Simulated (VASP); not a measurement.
Write the native input for VASP 6.6.1 that does the following.

* Task: relaxation of cell and atoms
* Functional: PBE
* Potentials or basis: VASP PAW PBE potentials, release 64 (Sn_d, Mn_pv)
* Cutoff: 500 eV
* k mesh: 10 × 10 × 10
* Occupations: gaussian, width 0.1 eV
* Spin: no spin polarisation
* Dipole correction: no
* Further INCAR settings: ALGO = Normal; EDIFF = 1e-07; IBRION = 2; EDIFFG = -0.01; NSW = 80; ISIF = 3

The structure of MnSn3 lies in POSCAR:

```
MnSn3
1.0
    4.6027677977      0.0000000000      0.0000000000
    0.0000000000      4.6027677977      0.0000000000
    0.0000000000      0.0000000000      4.6027677977
Sn Mn
3 1
Direct
    0.0000000000      0.5000000000      0.5000000000
    0.5000000000      0.0000000000      0.5000000000
    0.5000000000      0.5000000000      0.0000000000
    0.0000000000      0.0000000000      0.0000000000
```

The input as run:

INCAR

```
ALGO = Normal
EDIFF = 1E-7
EDIFFG = -0.01
ENCUT = 500
GGA = PE
GGA_COMPAT = False
IBRION = 2
ISIF = 3
ISMEAR = 0
LASPH = True
LCHARG = False
LREAL = False
LWAVE = False
NELM = 120
NELMIN = 4
NSW = 80
PREC = Accurate
SIGMA = 0.1
```

KPOINTS

```
k-points
0
Gamma
  10 10 10
```

Potentials or basis: VASP PAW PBE potentials, release 64 (Sn_d, Mn_pv).

Run with:

```console
$ cat potpaw_PBE.64/Sn_d/POTCAR potpaw_PBE.64/Mn_pv/POTCAR > POTCAR
$ mpirun -np 1 vasp_std > vasp.out
```

Results of the run:

```json
{
 "Relaxed volume": "21.82 Å³/atom",
 "Relaxed cell": "a = 4.436 Å, b = 4.436 Å, c = 4.436 Å, α = 90.00°, β = 90.00°, γ = 90.00°",
 "Space group after relaxing (to 0.1 Å)": "Pm-3m (No. 221)",
 "Energy gained by relaxing": "52.1 meV/atom",
 "Ionic steps": "3",
 "Pressure after relaxing": "0.1 GPa",
 "Band gap on the k mesh": "zero (an odd number of electrons rules out a gap without spin polarisation)"
}
```

Caveat: spin-orbit coupling is left out, which moves the levels of the heavy elements; the run has no spin polarisation.

It took 2.9 min on 1 thread of Intel(R) Xeon(R) 6975P-C (Granite Rapids) (shared host), peak memory 0.3 GiB.
